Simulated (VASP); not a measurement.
# ZnO (zincite) (P1) in VASP: relaxation of the atoms with PBE

Aim: the relaxation of the atoms of ZnO (zincite) with PBE.

Everything below comes from runs of VASP 6.6.1. Logs are shortened: lines on timing, memory, paths and dates and some standing lists are left out, and cuts for length are marked.

## Step 1: The cell of the first run

The typed cell holds 4 atoms: a = 3.249 Å, b = 3.249 Å, c = 5.206 Å, α = 90.00°, β = 90.00°, γ = 120.00°.

## Step 2: Relaxation of the atoms, PBE

Input file INCAR:

```
ALGO = Normal ; EDIFF = 1E-6
EDIFFG = -0.01 ; ENCUT = 520
GGA = PE ; IBRION = 2
ISIF = 2 ; ISMEAR = 0
LASPH = True ; LCHARG = False
LREAL = False ; LUSENCCL = False
LWAVE = False ; NELM = 80
NSW = 80 ; PREC = Accurate
SIGMA = 0.01
```

Input file KPOINTS:

```
k-points
0
Gamma
  6 6 4
```

Input file POSCAR:

```
ZnO
1.0
    3.2493080000      0.0000000000      0.0000000000
   -1.6246540000      2.8139832700      0.0000000000
    0.0000000000      0.0000000000      5.2057090000
Zn O
2 2
Direct
    0.3331058779      0.6854842651      0.5276040886
    0.6268133855      0.3524980765      0.0067292363
    0.6961179588      0.3568411875      0.3906618806
    0.3097514225      0.6632274555      0.8699210300
```

Potentials or basis: VASP PAW PBE potentials, release 64 (Zn, O).

The run is started by

```sh
$ cat potpaw_PBE.64/Zn/POTCAR potpaw_PBE.64/O/POTCAR > POTCAR
$ mpirun -np 1 vasp_std > vasp.out
```

OUTCAR:

```text
EDIFF = 1E-6
   EDIFFG = -0.01
   ENCUT = 520
   GGA = PE
   IBRION = 2
   ISIF = 2
   ISMEAR = 0
   LASPH = True
   LREAL = False
   NELM = 80
   NSW = 80
   PREC = Accurate

 ion  position               nearest neighbor table
   1  0.333  0.685  0.528-   4 1.78   3 1.93   3 2.02   3 2.07
   2  0.627  0.352  0.007-   4 1.90   3 2.01   4 2.05   4 2.07
   3  0.696  0.357  0.391-   1 1.93   2 2.01   1 2.02   1 2.07
   4  0.310  0.663  0.870-   1 1.78   2 1.90   2 2.05   2 2.07

  LATTYP: Found a hexagonal cell.
 ALAT       =     3.2493080000
 C/A-ratio  =     1.6020977390

  Lattice vectors:

 A1 = (   3.2493080000,   0.0000000000,   0.0000000000)
 A2 = (  -1.6246540000,   2.8139832700,   0.0000000000)
 A3 = (   0.0000000000,   0.0000000000,   5.2057090000)

Analysis of symmetry for initial positions (statically):
=====================================================================
 Subroutine PRICEL returns:
 Original cell was already a primitive cell.

 Routine SETGRP: Setting up the symmetry group for a
 hexagonal supercell.

 Subroutine GETGRP returns: Found  1 space group operations
 (whereof  1 operations were pure point group operations)
 out of a pool of 24 trial point group operations.

The static configuration has the point symmetry C_1 .

Analysis of symmetry for dynamics (positions and initial velocities):
=====================================================================
 Subroutine PRICEL returns:
 Original cell was already a primitive cell.

 Routine SETGRP: Setting up the symmetry group for a
 hexagonal supercell.

 Subroutine GETGRP returns: Found  1 space group operations
 (whereof  1 operations were pure point group operations)
 out of a pool of 24 trial point group operations.

The dynamic configuration has the point symmetry C_1 .

 Subroutine INISYM returns: Found  1 space group operations
 (whereof  1 operations are pure point group operations),
 and found     1 'primitive' translations

----------------------------------------------------------------------------------------

                                     Primitive cell

  volume of cell :      47.5984

  direct lattice vectors                    reciprocal lattice vectors
     3.249308000  0.000000000  0.000000000     0.307757836  0.177684070 -0.000000000
    -1.624654000  2.813983270  0.000000000     0.000000000  0.355368140  0.000000000
     0.000000000  0.000000000  5.205709000     0.000000000 -0.000000000  0.192096792

  length of vectors
     3.249308000  3.249307998  5.205709000     0.355368140  0.355368140  0.192096792

  position of ions in fractional coordinates (direct lattice)
     0.333105878  0.685484265  0.527604089
     0.626813386  0.352498076  0.006729236
     0.696117959  0.356841188  0.390661881
     0.309751422  0.663227455  0.869921030

  ion indices of the primitive-cell ions
   primitive index   ion index
                 1           1
                 2           2
                 3           3
                 4           4

----------------------------------------------------------------------------------------

 KPOINTS: k-points

Automatic generation of k-mesh.
 Grid dimensions read from file:
 generate k-points for:    6    6    4

 Generating k-lattice:

  Cartesian coordinates                     Fractional coordinates (reciprocal lattice)
     0.051292973  0.029614012 -0.000000000     0.166666667  0.000000000  0.000000000
     0.000000000  0.059228023  0.000000000     0.000000000  0.166666667  0.000000000
     0.000000000 -0.000000000  0.048024198     0.000000000  0.000000000  0.250000000

  Length of vectors
     0.059228023  0.059228023  0.048024198

  Shift w.r.t. Gamma in fractional coordinates (k-lattice)
     0.000000000  0.000000000  0.000000000

 Subroutine IBZKPT returns following result:
 ===========================================

 Found     76 irreducible k-points:

 Following reciprocal coordinates:
            Coordinates               Weight
  0.000000  0.000000  0.000000      1.000000
  0.166667  0.000000  0.000000      2.000000
  0.000000  0.166667  0.000000      2.000000
 -0.166667  0.166667  0.000000      2.000000
  0.333333  0.000000  0.000000      2.000000
  0.000000  0.333333  0.000000      2.000000
[... 16 lines left out ...]
  0.000000  0.166667  0.250000      2.000000
 -0.166667  0.166667  0.250000      2.000000
 [... further k-points ...]
   k-points           NKPTS =     76   k-points in BZ     NKDIM =     76   number of bands    NBANDS=     22
   number of dos      NEDOS =    301   number of ions     NIONS =      4
   total plane-waves  NPLWV =  23040
   dimension x,y,z NGX =    24 NGY =   24 NGZ =   40
   dimension x,y,z NGXF=    48 NGYF=   48 NGZF=   80
   ions per type =               2   2
   NGX,Y,Z   is equivalent  to a cutoff of  12.28, 12.28, 12.77 a.u.
   NGXF,Y,Z  is equivalent  to a cutoff of  24.56, 24.56, 25.55 a.u.
 SYSTEM =  unknown system
   PREC   = accura    normal or accurate (medium, high low for compatibility)
   ISTART =      0    job   : 0-new  1-cont  2-samecut
   ICHARG =      2    charge: 1-file 2-atom 10-const
   ISPIN  =      1    spin polarized calculation?
   LNONCOLLINEAR =      F non collinear calculations
   LSORBIT =      F    spin-orbit coupling
   LASPH  =      T    aspherical Exc in radial PAW
   ENCUT  =  520.0 eV  38.22 Ry    6.18 a.u.   6.04  6.04  9.68*2*pi/ulx,y,z
   NELM   =     80;   NELMIN=  2; NELMDL= -5     # of ELM steps
   EDIFF  = 0.1E-05   stopping-criterion for ELM
   LREAL  =      F    real-space projection
   EDIFFG = -.1E-01   stopping-criterion for IOM
   NSW    =     80    number of steps for IOM
   IBRION =      2    ionic relax: 0-MD 1-quasi-New 2-CG
   NFREE  =      1    steps in history (QN), initial steepest desc. (CG)
   ISIF   =      2    stress and relaxation
   ISYM   =      2    0-nonsym 1-usesym 2-fastsym
   POTIM  = 0.5000    time-step for ionic-motion
   TEBEG  =    0.0;   TEEND  =   0.0 temperature during run
   PSTRESS=    0.0 pullay stress
   NELECT =      36.0000    total number of electrons
   NUPDOWN=      -1.0000    fix difference up-down
   EMIN   =  10.00;   EMAX   =-10.00  energy-range for DOS
   EFERMI =   0.00;   METHOD = LEGACY
   ISMEAR =     0;   SIGMA  =   0.01  broadening in eV -4-tet -1-fermi 0-gaus
   EFERMI_NEDOS =   21; number of points for ismear=-14 and -15
   IALGO  =     38    algorithm
   IMIX   =      4    mixing-type and parameters
     AMIX     =   0.40;   BMIX     =  1.00
     AMIX_MAG =   1.60;   BMIX_MAG =  1.00
  volume/ion in A,a.u.               =      11.90        80.30
  Fermi-wavevector in a.u.,A,eV,Ry     =   1.491574  2.818667 30.270160  2.224794
  Thomas-Fermi vector in A             =   2.604212
   LORBIT       =      0    0 simple, 1 ext, 2 COOP (PROOUT), +10 PAW based schemes
   GGA     = PE    functional components
   LHFCALC =     F    Hartree Fock is set to
   AEXX    =    0.0000 exact exchange contribution
   IVDW    =     0    specifies the selected vdW correction
   LEPSILON=     F    determine dielectric tensor
   LRPA    =     F    only Hartree local field effects (RPA)
 conjugate gradient relaxation of ions
 non-spin polarized calculation
 Gauss-broadening in eV      SIGMA  =   0.01
  energy-cutoff  :      520.00
  volume of cell :       47.60
 maximum number of plane-waves:      1302
   NGX = 13   NGY = 13   NGZ = 19

--------------------------------------- Ionic step        1  -------------------------------------------

 number of electron      36.0000041 magnetization

 Free energy of the ion-electron system (eV)
  ---------------------------------------------------
  ext. energy  EPLUGINS =         0.00000000
  ---------------------------------------------------
  free energy    TOTEN  =       -17.48113601 eV

  energy without entropy =      -17.48113601  energy(sigma->0) =      -17.48113601

------------------------ aborting loop because EDIFF is reached ----------------------------------------

  FORCE on cell =-STRESS in cart. coord.  units (eV):
  Direction    XX          YY          ZZ          XY          YZ          ZX
  --------------------------------------------------------------------------------------
  -------------------------------------------------------------------------------------
  Total        1.7713980      0.5763397      5.5932706      0.0625319     -0.3295614      0.8144538
  in kB       59.6258337     19.3997805    188.2713064      2.1048447    -11.0931444     27.4147785
  external PRESSURE =      89.0989735 kB  Pullay stress =       0.0000000 kB
[... 95 lines left out ...]
  FREE ENERGIE OF THE ION-ELECTRON SYSTEM (eV)
  ---------------------------------------------------
  free  energy   TOTEN  =       -17.7902089893 eV

  energy  without entropy=      -17.7902089893  energy(sigma->0) =      -17.79020899

[... ionic steps 4 to 15 ...]

--------------------------------------- Ionic step       16  -------------------------------------------

 number of electron      36.0000004 magnetization

------------------------ aborting loop because EDIFF is reached ----------------------------------------

  FORCE on cell =-STRESS in cart. coord.  units (eV):
  Direction    XX          YY          ZZ          XY          YZ          ZX
  --------------------------------------------------------------------------------------
  -------------------------------------------------------------------------------------
  Total        1.7075895      1.6799235      1.9038907     -0.0062458      0.0024119      0.0108681
  in kB       57.4780177     56.5467699     64.0855795     -0.2102362      0.0811861      0.3658227
  external PRESSURE =      59.3701224 kB  Pullay stress =       0.0000000 kB
[... 61 lines left out ...]
  energy  without entropy=      -17.8208427267  energy(sigma->0) =      -17.82084273

--------------------------------------- Ionic step       18  -------------------------------------------

 number of electron      36.0000003 magnetization

 Free energy of the ion-electron system (eV)
  ---------------------------------------------------
  ext. energy  EPLUGINS =         0.00000000
  ---------------------------------------------------
  free energy    TOTEN  =       -17.82086343 eV

  energy without entropy =      -17.82086343  energy(sigma->0) =      -17.82086343

 E-fermi :   1.3259     XC(G=0): -10.9107

 val. band max:        1.2064011395   @ k =   0.0000   0.0000   0.0000
 cond. band min:       1.9938951448   @ k =   0.0000   0.0000   0.0000
 fundamental gap:      0.7874940053
 Fermi energy:         1.3258900348

 k-point     1 :       0.0000    0.0000    0.0000
  band No.  band energies     occupation
      1     -16.8852      2.00000
      2     -16.1557      2.00000
      3      -4.4961      2.00000
      4      -4.4937      2.00000
      5      -4.4248      2.00000
      6      -4.4113      2.00000
[... 574 lines left out ...]
      6      -4.3523      2.00000
[... 14 lines left out ...]
     21       9.9061      0.00000
     22      12.0875      0.00000

 [... further k-points ...]

------------------------ aborting loop because EDIFF is reached ----------------------------------------

  FORCE on cell =-STRESS in cart. coord.  units (eV):
  Direction    XX          YY          ZZ          XY          YZ          ZX
  --------------------------------------------------------------------------------------
  -------------------------------------------------------------------------------------
  Total        1.7008311      1.6981286      1.9025656     -0.0118359      0.0020133     -0.0031805
  in kB       57.2505291     57.1595594     64.0409777     -0.3983987      0.0677679     -0.1070552
  external PRESSURE =      59.4836887 kB  Pullay stress =       0.0000000 kB
[... 19 lines left out ...]
  FREE ENERGIE OF THE ION-ELECTRON SYSTEM (eV)
  ---------------------------------------------------
  free  energy   TOTEN  =       -17.8208634332 eV

  energy  without entropy=      -17.8208634332  energy(sigma->0) =      -17.82086343

 reached required accuracy - stopping structural energy minimisation
```

Wall time 9.3 min (1 × NVIDIA H100 80GB with 1 thread of AMD EPYC 7R13 (Zen 3), shared host); peak memory 1.3 GiB.

What came out:

```yaml
Free_energy: -17.8209 eV
Energy_gained_by_relaxing: 84.9 meV/atom
Ionic_steps: 18
Pressure_after_relaxing: 5.9 GPa
Largest_force_after_relaxing: 0.009 eV/Å
Band_gap_on_the_k_mesh: 0.79 eV, direct
```

Forces on the atoms (eV/Å):
```
Zn  -0.003  0.004 -0.005
Zn  -0.002 -0.001  0.002
O    0.008 -0.002 -0.003
O   -0.003 -0.001  0.006
```

Stress tensor (GPa, compression positive):
```
 5.73 -0.04 -0.01
-0.04  5.72  0.01
-0.01  0.01  6.40
```

The path:
```
step  energy change (eV)  largest force (eV/Å)  pressure (GPa)
   1              0.0000                2.9946            8.91
   2             -0.2837                0.6767            6.28
   3             -0.3091                0.4885            5.98
   4             -0.3092                0.4889            5.99
   5             -0.3291                0.1874            5.84
   6             -0.3310                0.1113            5.82
   7             -0.3324                0.0758            5.83
   8             -0.3331                0.1085            5.86
   9             -0.3342                0.0983            5.87
  10             -0.3366                0.0776            5.96
  11             -0.3380                0.1531            5.95
  12             -0.3389                0.1081            5.96
  13             -0.3395                0.0548            5.96
  14             -0.3395                0.0374            5.94
  15             -0.3395                0.0351            5.94
  16             -0.3396                0.0225            5.94
  17             -0.3397                0.0150            5.93
  18             -0.3397                0.0089            5.95
```

Final structure:
```
Zn O
1.0
     3.24931    0.00000    0.00000
    -1.62465    2.81398    0.00000
     0.00000    0.00000    5.20571
Zn O
2 2
Direct
  0.32400 0.68076 0.50825
  0.65898 0.34821 0.00820
  0.65724 0.34756 0.38928
  0.32556 0.68151 0.88919
```
